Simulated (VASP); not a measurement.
Write the native input for VASP 6.6.1 that does the following.

```
Task                   : relaxation of cell and atoms
Functional             : PBEsol
Potentials or basis    : VASP PAW PBE potentials, release 64 (I)
Cutoff                 : 500 eV
k mesh                 : 8 × 8 × 8
Occupations            : gaussian, width 0.1 eV
Spin                   : no spin polarisation
Target pressure        : 25.1 GPa
Dipole correction      : no
Further INCAR settings : ALGO = Normal; EDIFF = 1e-07; IBRION = 2; EDIFFG = -0.05; NSW = 80; ISIF = 3
```

The structure of I lies in POSCAR:

```
I
1.0
    0.0000000000      2.4116476544      2.8842089497
    1.7170485521      0.0000000000      2.8842089497
    1.7170485521      2.4116476544      0.0000000000
I
1
Direct
    0.0000000000      0.0000000000      0.0000000000
```

One way to write it, as run:

INCAR

```
SYSTEM = I
PREC = Accurate ; ENCUT = 500
EDIFF = 1E-7 ; ISMEAR = 0
SIGMA = 0.1 ; LREAL = .False.
LASPH = .True. ; NELM = 120
ALGO = Normal ; ISIF = 3
LWAVE = .False. ; LCHARG = .False.
GGA = PS ; IBRION = 2
NSW = 80 ; EDIFFG = -0.05
PSTRESS = 251.0 ; GGA_COMPAT = .False.
NELMIN = 4
```

KPOINTS

```
regular mesh
0
Gamma
  8 8 8
  0 0 0
```

Potentials or basis: VASP PAW PBE potentials, release 64 (I).

The run is started by

```bash
$ cat potpaw_PBE.64/I/POTCAR > POTCAR
$ mpirun -np 1 vasp_std > vasp.out
```

Results of the run:

```yaml
Relaxed_volume: 23.97 Å³/atom
Relaxed_cell: a = 3.772 Å, b = 3.380 Å, c = 2.949 Å, α = 72.80°, β = 58.88°, γ = 48.31°
Space_group_after_relaxing_to_0.1_Å: Fmmm (No. 69)
Energy_change_on_relaxing_the_run_minimises_the_enthalpy: -13.7 meV/atom
Ionic_steps: 5
Pressure_after_relaxing: 25.1 GPa
Band_gap_on_the_k_mesh: zero (an odd number of electrons rules out a gap without spin polarisation)
```

Caveat: the cell is relaxed towards a set pressure, so the run minimises the enthalpy, not the energy; the PAW data sets were made with another functional, which shifts forces and pressure a little; spin-orbit coupling is left out, which moves the levels of the heavy elements; an odd number of electrons without spin polarisation forces a metal; a magnetic or distorted state may lie lower.

Run time: 40 s on 1 thread of Intel Xeon 8481C, on a shared host, peak memory 0.16 GiB.
